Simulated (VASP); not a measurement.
# Tl (R-3m) in VASP: single point with PBEsol

Aim: the single point of Tl with PBEsol.

Everything below comes from runs of VASP 6.6.1. Logs are shortened: lines on timing, memory, paths and dates and some standing lists are left out, and cuts for length are marked.

### 1 The cell of the first run

Symmetry: R-3m, No. 166, trigonal system. Conventional cell: a = 3.465 Å, b = 3.465 Å, c = 24.700 Å, α = 90.00°, β = 90.00°, γ = 120.00°. Within 4.5 Å of Tl (site symmetry -3m) lie 12 Tl at 3.42 to 3.47 Å. Tl (site symmetry 3m) has 12 Tl at 3.36 to 3.47 Å within 4.4 Å.

### 2 Single point, PBEsol

The input, INCAR:

```
SYSTEM = Tl
ALGO = Fast ; EDIFF = 1E-6
ENCUT = 520 ; GGA = PS
ISIF = 2 ; ISMEAR = 0
LASPH = .TRUE. ; LCHARG = .FALSE.
LREAL = .FALSE. ; LWAVE = .FALSE.
NBANDS = 26 ; NELM = 100
PREC = Accurate ; SIGMA = 0.1
```

The input, KPOINTS:

```
k-points
0
G
  15 15 15
  0 0 0
```

The input, POSCAR:

```
Tl
1.0
    1.7326039746      1.0003193711      8.2331669646
   -1.7326039746      1.0003193711      8.2331669646
    0.0000000000     -2.0006387423      8.2331669646
Tl
3
Direct
    0.0000000000      0.0000000000      0.0000000000
    0.2212625918      0.2212625918      0.2212625918
    0.7787374082      0.7787374082      0.7787374082
```

Potentials or basis: VASP PAW PBE potentials, release 64 (Tl_d).

Run with:

```console
$ cat potpaw_PBE.64/Tl_d/POTCAR > POTCAR
$ mpirun -np 1 vasp_std > vasp.out
```

OUTCAR:

```text
SYSTEM = Tl
   EDIFF = 1E-6
   ENCUT = 520
   GGA = PS
   ISIF = 2
   ISMEAR = 0
   LASPH = .TRUE.
   LREAL = .FALSE.
   NELM = 100
   PREC = Accurate

 ion  position               nearest neighbor table
   1  0.000  0.000  0.000-   3 3.42   3 3.42   2 3.42   2 3.42   3 3.42   2 3.42
   2  0.221  0.221  0.221-   3 3.36   3 3.36   3 3.36   1 3.42   1 3.42   1 3.42
   3  0.779  0.779  0.779-   2 3.36   2 3.36   2 3.36   1 3.42   1 3.42   1 3.42

  LATTYP: Found a trigonal (rhomboedric) cell.
 ALAT       =     8.4727559651
 COS(alpha) =     0.9163667040

  Lattice vectors:

 A1 = (   1.7326039746,   1.0003193711,   8.2331669646)
 A2 = (  -1.7326039746,   1.0003193711,   8.2331669646)
 A3 = (   0.0000000000,  -2.0006387423,   8.2331669646)

Analysis of symmetry for initial positions (statically):
=====================================================================
 Subroutine PRICEL returns:
 Original cell was already a primitive cell.

 Routine SETGRP: Setting up the symmetry group for a
 trigonal (rhombohedral) supercell.

 Subroutine GETGRP returns: Found 12 space group operations
 (whereof 12 operations were pure point group operations)
 out of a pool of 12 trial point group operations.

The static configuration has the point symmetry D_3d.

Analysis of symmetry for dynamics (positions and initial velocities):
=====================================================================
 Subroutine PRICEL returns:
 Original cell was already a primitive cell.

 Routine SETGRP: Setting up the symmetry group for a
 trigonal (rhombohedral) supercell.

 Subroutine GETGRP returns: Found 12 space group operations
 (whereof 12 operations were pure point group operations)
 out of a pool of 12 trial point group operations.

The dynamic configuration has the point symmetry D_3d.

 Subroutine INISYM returns: Found 12 space group operations
 (whereof 12 operations are pure point group operations),
 and found     1 'primitive' translations

----------------------------------------------------------------------------------------

                                     Primitive cell

  volume of cell :      85.6162

  direct lattice vectors                    reciprocal lattice vectors
     1.732603975  1.000319371  8.233166965     0.288582970  0.166613455  0.040486648
    -1.732603975  1.000319371  8.233166965    -0.288582970  0.166613455  0.040486648
     0.000000000 -2.000638742  8.233166965     0.000000000 -0.333226910  0.040486648

  length of vectors
     8.472755965  8.472755965  8.472755965     0.335677438  0.335677438  0.335677438

  position of ions in fractional coordinates (direct lattice)
     0.000000000  0.000000000  0.000000000
     0.221262592  0.221262592  0.221262592
     0.778737408  0.778737408  0.778737408

  ion indices of the primitive-cell ions
   primitive index   ion index
                 1           1
                 2           2
                 3           3

----------------------------------------------------------------------------------------

 KPOINTS: k-points

Automatic generation of k-mesh.
 Grid dimensions read from file:
 generate k-points for:   15   15   15

 Generating k-lattice:

  Cartesian coordinates                     Fractional coordinates (reciprocal lattice)
     0.019238865  0.011107564  0.002699110     0.066666667 -0.000000000 -0.000000000
    -0.019238865  0.011107564  0.002699110    -0.000000000  0.066666667 -0.000000000
     0.000000000 -0.022215127  0.002699110     0.000000000  0.000000000  0.066666667

  Length of vectors
     0.022378496  0.022378496  0.022378496

  Shift w.r.t. Gamma in fractional coordinates (k-lattice)
     0.000000000  0.000000000  0.000000000

 Subroutine IBZKPT returns following result:
 ===========================================

 Found    344 irreducible k-points:

 Following reciprocal coordinates:
            Coordinates               Weight
  0.000000  0.000000  0.000000      1.000000
  0.066667 -0.000000  0.000000      6.000000
  0.133333 -0.000000 -0.000000      6.000000
  0.200000  0.000000  0.000000      6.000000
  0.266667 -0.000000 -0.000000      6.000000
  0.333333 -0.000000  0.000000      6.000000
[... 16 lines left out ...]
  0.133333  0.133333  0.000000      6.000000
  0.200000  0.133333 -0.000000     12.000000
 [... further k-points ...]
   k-points           NKPTS =    344   k-points in BZ     NKDIM =    344   number of bands    NBANDS=     26
   number of dos      NEDOS =    301   number of ions     NIONS =      3
   total plane-waves  NPLWV = 262144
   dimension x,y,z NGX =    64 NGY =   64 NGZ =   64
   dimension x,y,z NGXF=   128 NGYF=  128 NGZF=  128
   ions per type =               3
   NGX,Y,Z   is equivalent  to a cutoff of  12.56, 12.56, 12.56 a.u.
   NGXF,Y,Z  is equivalent  to a cutoff of  25.12, 25.12, 25.12 a.u.
 SYSTEM =  Tl
   PREC   = accura    normal or accurate (medium, high low for compatibility)
   ISTART =      0    job   : 0-new  1-cont  2-samecut
   ICHARG =      2    charge: 1-file 2-atom 10-const
   ISPIN  =      1    spin polarized calculation?
   LNONCOLLINEAR =      F non collinear calculations
   LSORBIT =      F    spin-orbit coupling
   LASPH  =      T    aspherical Exc in radial PAW
   ENCUT  =  520.0 eV  38.22 Ry    6.18 a.u.  15.75 15.75 15.75*2*pi/ulx,y,z
   NELM   =    100;   NELMIN=  2; NELMDL= -5     # of ELM steps
   EDIFF  = 0.1E-05   stopping-criterion for ELM
   LREAL  =      F    real-space projection
   EDIFFG = 0.1E-04   stopping-criterion for IOM
   NSW    =      0    number of steps for IOM
   IBRION =     -1    ionic relax: 0-MD 1-quasi-New 2-CG
   NFREE  =      0    steps in history (QN), initial steepest desc. (CG)
   ISIF   =      2    stress and relaxation
   ISYM   =      2    0-nonsym 1-usesym 2-fastsym
   POTIM  = 0.5000    time-step for ionic-motion
   TEBEG  =    0.0;   TEEND  =   0.0 temperature during run
   PSTRESS=    0.0 pullay stress
   NELECT =      39.0000    total number of electrons
   NUPDOWN=      -1.0000    fix difference up-down
   EMIN   =  10.00;   EMAX   =-10.00  energy-range for DOS
   EFERMI =   0.00;   METHOD = LEGACY
   ISMEAR =     0;   SIGMA  =   0.10  broadening in eV -4-tet -1-fermi 0-gaus
   EFERMI_NEDOS =   21; number of points for ismear=-14 and -15
   IALGO  =     68    algorithm
   IMIX   =      4    mixing-type and parameters
     AMIX     =   0.40;   BMIX     =  1.00
     AMIX_MAG =   1.60;   BMIX_MAG =  1.00
  volume/ion in A,a.u.               =      28.54       192.59
  Fermi-wavevector in a.u.,A,eV,Ry     =   1.259634  2.380363 21.588056  1.586677
  Thomas-Fermi vector in A             =   2.393184
   LORBIT       =      0    0 simple, 1 ext, 2 COOP (PROOUT), +10 PAW based schemes
   GGA     = PS    functional components
   LHFCALC =     F    Hartree Fock is set to
   AEXX    =    0.0000 exact exchange contribution
   IVDW    =     0    specifies the selected vdW correction
   LEPSILON=     F    determine dielectric tensor
   LRPA    =     F    only Hartree local field effects (RPA)
 non-spin polarized calculation
 RMM-DIIS sequential band-by-band and
 Gauss-broadening in eV      SIGMA  =   0.10
  energy-cutoff  :      520.00
  volume of cell :       85.62
 maximum number of plane-waves:      2331
   NGX = 31   NGY = 31   NGZ = 31

 number of electron      38.9999996 magnetization

 Free energy of the ion-electron system (eV)
  ---------------------------------------------------
  ext. energy  EPLUGINS =         0.00000000
  ---------------------------------------------------
  free energy    TOTEN  =        -7.86946257 eV

  energy without entropy =       -7.86322183  energy(sigma->0) =       -7.86634220

 E-fermi :   6.4098     XC(G=0): -10.3765

 val. band max:        6.4085788917   @ k =  -0.1333  -0.3333   0.0667
 cond. band min:       6.4134840703   @ k =  -0.4000   0.2667   0.1333
 fundamental gap:      0.0049051786
 Fermi energy:         6.4098451841

 k-point     1 :       0.0000    0.0000    0.0000
  band No.  band energies     occupation
      1      -5.2852      2.00000
      2      -5.2582      2.00000
      3      -5.1414      2.00000
      4      -5.1414      2.00000
      5      -5.1016      2.00000
      6      -5.1016      2.00000
[... 18 lines left out ...]
     25      16.4002      0.00000
     26      16.4171      0.00000

 k-point     2 :       0.0667   -0.0000    0.0000
  band No.  band energies     occupation
      1      -5.2750      2.00000
      2      -5.2440      2.00000
      3      -5.1463      2.00000
      4      -5.1280      2.00000
      5      -5.1267      2.00000
      6      -5.0833      2.00000
[... 18 lines left out ...]
     25      15.5981      0.00000
     26      16.4026      0.00000

 k-point     3 :       0.1333   -0.0000   -0.0000
  band No.  band energies     occupation
      1      -5.2630      2.00000
      2      -5.2308      2.00000
      3      -5.1487      2.00000
      4      -5.1362      2.00000
      5      -5.0929      2.00000
      6      -5.0736      2.00000
[... 18 lines left out ...]
     25      14.3665      0.00000
     26      15.8680      0.00000

 k-point     4 :       0.2000    0.0000    0.0000
  band No.  band energies     occupation
      1      -5.2886      2.00000
      2      -5.2517      2.00000
      3      -5.1569      2.00000
      4      -5.1129      2.00000
      5      -5.0801      2.00000
      6      -5.0791      2.00000
[... 18 lines left out ...]
     25      13.1733      0.00000
     26      15.2191      0.00000
[... 496 lines left out ...]
      1      -5.2604      2.00000
      2      -5.2261      2.00000
      3      -5.1565      2.00000
      4      -5.1449      2.00000
      5      -5.0990      2.00000
      6      -5.0683      2.00000
[... 18 lines left out ...]
     25      15.4682      0.00000
     26      16.1788      0.00000

 k-point    23 :       0.1333    0.1333    0.0000
  band No.  band energies     occupation
      1      -5.2738      2.00000
      2      -5.2123      2.00000
      3      -5.1459      2.00000
      4      -5.1397      2.00000
      5      -5.0969      2.00000
      6      -5.0808      2.00000
[... 18 lines left out ...]
     25      14.5172      0.00000
     26      16.0338      0.00000

 k-point    24 :       0.2000    0.1333   -0.0000
  band No.  band energies     occupation
      1      -5.2701      2.00000
      2      -5.2131      2.00000
      3      -5.1603      2.00000
      4      -5.1443      2.00000
      5      -5.0784      2.00000
      6      -5.0682      2.00000
[... 18 lines left out ...]
     25      14.4131      0.00000
     26      15.1933      0.00000

 [... further k-points ...]

------------------------ aborting loop because EDIFF is reached ----------------------------------------

  FORCE on cell =-STRESS in cart. coord.  units (eV):
  Direction    XX          YY          ZZ          XY          YZ          ZX
  --------------------------------------------------------------------------------------
  -------------------------------------------------------------------------------------
  Total       -0.0470235     -0.0470235     -0.0423332      0.0000000      0.0000000     -0.0000000
  in kB       -0.8799727     -0.8799727     -0.7922012      0.0000000      0.0000000     -0.0000000
  external PRESSURE =      -0.8507155 kB  Pullay stress =       0.0000000 kB

 VOLUME and BASIS-vectors are now :
 -----------------------------------------------------------------------------
  energy-cutoff  :      520.00
  volume of cell :       85.62
      direct lattice vectors                 reciprocal lattice vectors
     1.732603975  1.000319371  8.233166965     0.288582970  0.166613455  0.040486648
    -1.732603975  1.000319371  8.233166965    -0.288582970  0.166613455  0.040486648
     0.000000000 -2.000638742  8.233166965     0.000000000 -0.333226910  0.040486648

 POSITION                                       TOTAL-FORCE (eV/Angst)
 -----------------------------------------------------------------------------------
      0.00000      0.00000      0.00000         0.000000      0.000000      0.000000
      0.00000     -0.00000      5.46508         0.000000      0.000000     -0.001476
      0.00000     -0.00000     19.23443         0.000000     -0.000000      0.001476
 -----------------------------------------------------------------------------------
    total drift:                               -0.000000     -0.000000      0.000000

  FREE ENERGIE OF THE ION-ELECTRON SYSTEM (eV)
  ---------------------------------------------------
  free  energy   TOTEN  =        -7.8694625691 eV

  energy  without entropy=       -7.8632218284  energy(sigma->0) =       -7.86634220
```

Wall time 50 min (1 thread of AMD EPYC 7R13, shared host); peak memory 0.97 GiB.

What came out:

| Quantity | Value |
| --- | --- |
| Free energy | -7.8695 eV |
| Pressure | -0.1 GPa |
| Band gap on the k mesh | zero (an odd number of electrons rules out a gap without spin polarisation) |

Caveat: the PAW data sets were made with another functional, which shifts forces and pressure a little; spin-orbit coupling is left out, which moves the levels of the heavy elements.
